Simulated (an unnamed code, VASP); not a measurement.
**One calculation of H3Pt2, two programs**

INCAR

```
SYSTEM = H3Pt2
ALGO = Normal
EDIFF = 1E-7
EDIFFG = -0.04
ENCUT = 500
GGA = PE
GGA_COMPAT = .FALSE.
IBRION = 2
ISIF = 3
ISMEAR = 0
LASPH = .TRUE.
LCHARG = .FALSE.
LREAL = .FALSE.
LWAVE = .FALSE.
NELM = 120
NELMIN = 4
NSW = 90
PREC = Accurate
SIGMA = 0.1
```

File KPOINTS:

```
k-points
0
G
  4 4 4
  0 0 0
```

File POSCAR:

```
H3Pt2
1.0
    4.6447502800      0.0000000000      0.0000000000
    0.0000000000      4.6447502800      0.0000000000
    0.0000000000      0.0000000000      4.6447502800
H Pt
6 4
Direct
    0.3489983800      0.0000000000      0.0000000000
    0.6510016200      0.0000000000      0.0000000000
    0.0000000000      0.3489983800      0.0000000000
    0.0000000000      0.6510016200      0.0000000000
    0.0000000000      0.0000000000      0.3489983800
    0.0000000000      0.0000000000      0.6510016200
    0.0000000000      0.5000000000      0.5000000000
    0.5000000000      0.0000000000      0.5000000000
    0.5000000000      0.5000000000      0.0000000000
    0.5000000000      0.5000000000      0.5000000000
```

Input for the unnamed code:

```yaml
crystal:
  lattice:
    - [4.64475028, 0.0, 0.0]
    - [0.0, 4.64475028, 0.0]
    - [0.0, 0.0, 4.64475028]
  atoms:
    - { symbol: H, position: [0.34899838, 0.0, 0.0] }
    - { symbol: H, position: [0.65100162, 0.0, 0.0] }
    - { symbol: H, position: [0.0, 0.34899838, 0.0] }
    - { symbol: H, position: [0.0, 0.65100162, 0.0] }
    - { symbol: H, position: [0.0, 0.0, 0.34899838] }
    - { symbol: H, position: [0.0, 0.0, 0.65100162] }
    - { symbol: Pt, position: [0.0, 0.5, 0.5] }
    - { symbol: Pt, position: [0.5, 0.0, 0.5] }
    - { symbol: Pt, position: [0.5, 0.5, 0.0] }
    - { symbol: Pt, position: [0.5, 0.5, 0.5] }
basis:
  ecutwfc: 420
kpoints:
  mp_grid: { grid: [4, 4, 4] }
hamiltonian:
  xc: pbe
scf:
  occupations: { method: gaussian, width: 0.1 }
  lower_state_search: "off"
output:
  forces: true
  stress: true
  eigenvalues: true
relax:
  adjacent_minimum: "off"
  f_tol: 0.04
  max_steps: 70
  cell: { stress_tol: 0.4 }
```

Alike in both runs: task relaxation of cell and atoms; functional PBE; k mesh 4 × 4 × 4; occupations gaussian, width 0.1 eV; no spin polarisation.

```csv
,VASP,unnamed code
version,VASP 6.6.1,unnamed code
potentials or method,"VASP PAW PBE potentials, release 64 (H, Pt)","scalar-relativistic, plane waves, PAW"
plane-wave cutoff (eV),500,420
valence electrons in the cell,46,78
```

|  | VASP | unnamed code | unnamed code less VASP |
| --- | --- | --- | --- |
| gap on the k mesh at the Fermi level, each at its own relaxed structure (eV) | none | none | - |
| relaxed volume (Å³/atom) | 12.88 | 12.96 | +0.086 |
| relaxed length of the cell vector where the two differ most in proportion (Å) | 5.050 | 5.061 | +0.0112 |

A gap of «none» marks a metal or a gap that the smearing closes. VASP's potentials hold 46 valence electrons a cell and the unnamed code's 78, so a difference there can come from the potentials and not from the codes.

Spin-orbit coupling is off throughout. Noted on VASP's run: the volume moved by over 15 %.

Time and hardware:

|  | unnamed code | VASP |
| --- | --- | --- |
| wall time | 61 s | not given |
| run on | 1 thread | 1 core |
| processor | Arm Neoverse N1 | Intel Xeon (Emerald Rapids) |
| launch command | `dft run input.yaml --threads 1 --pin off --max-ram 2560MiB --backend cpu --events-out ev --progress --plain --runs-dir out` | `mpirun -np 1 vasp_std > vasp.out` |

Each run was timed once on a shared host, so it is rough. The unnamed code's time covers its whole relaxation, of 10 steps. The unnamed code was a development build.
